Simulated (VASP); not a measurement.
Wanted: the native input for a VASP 6.6.1 run.

```
Task                   : single point
Functional             : LDA
Potentials or basis    : VASP PAW LDA potentials, release 64 (Pt)
Cutoff                 : 500 eV
k mesh                 : 12 × 12 × 6
Occupations            : fermi-dirac, width 0.1 eV
Spin                   : no spin polarisation
Dipole correction      : no
Further INCAR settings : ALGO = Normal; EDIFF = 1e-06; NBANDS = 17
```

The structure of Pt lies in POSCAR:

```
Pt
1.0
    2.7133735158      0.0000000000      0.0000000000
   -1.3566867579      2.3498503946      0.0000000000
    0.0000000000      0.0000000000      4.6658015508
Pt
2
Direct
    0.6666666667      0.3333333333      0.7500000000
    0.3333333333      0.6666666667      0.2500000000
```

This isn't the form of Pt at room conditions, which is fcc.

One way to write it, as run:

INCAR

```
SYSTEM = Pt
PREC     = Accurate       ! precision mode
ENCUT    = 500            ! plane-wave cutoff, eV
EDIFF    = 1E-6           ! SCF threshold, eV
ISMEAR   = -1             ! smearing method
SIGMA    = 0.1            ! smearing width, eV
LREAL    = .False.        ! projectors in reciprocal space
LASPH    = .True.         ! aspherical terms in the spheres
NELM     = 120            ! most SCF steps
ALGO     = Normal         ! electronic algorithm
ISIF     = 2              ! what is computed and relaxed
LWAVE    = .False.        ! write WAVECAR
LCHARG   = .True.         ! write CHGCAR
LELF     = .True.         ! ELF
LVHAR    = .True.       
NBANDS   = 17             ! bands
GGA_COMPAT= .False.
```

KPOINTS

```
Automatic mesh
0
Gamma
  12 12 6
  0 0 0
```

Potentials or basis: VASP PAW LDA potentials, release 64 (Pt).

Command:

```sh
$ cat potpaw_LDA.64/Pt/POTCAR > POTCAR
$ mpirun -np 1 vasp_std > vasp.out
```

Results of the run:

```yaml
Pressure: 0.8 GPa
Band_gap_on_the_k_mesh: zero (bands 10 and 11 overlap by 1.42 eV)
```

Caveat: spin-orbit coupling is left out, which moves the levels of the heavy elements.

It took 26 s on 1 thread of Intel(R) Xeon(R) Processor (Emerald Rapids) (shared host), peak memory 0.15 GiB.
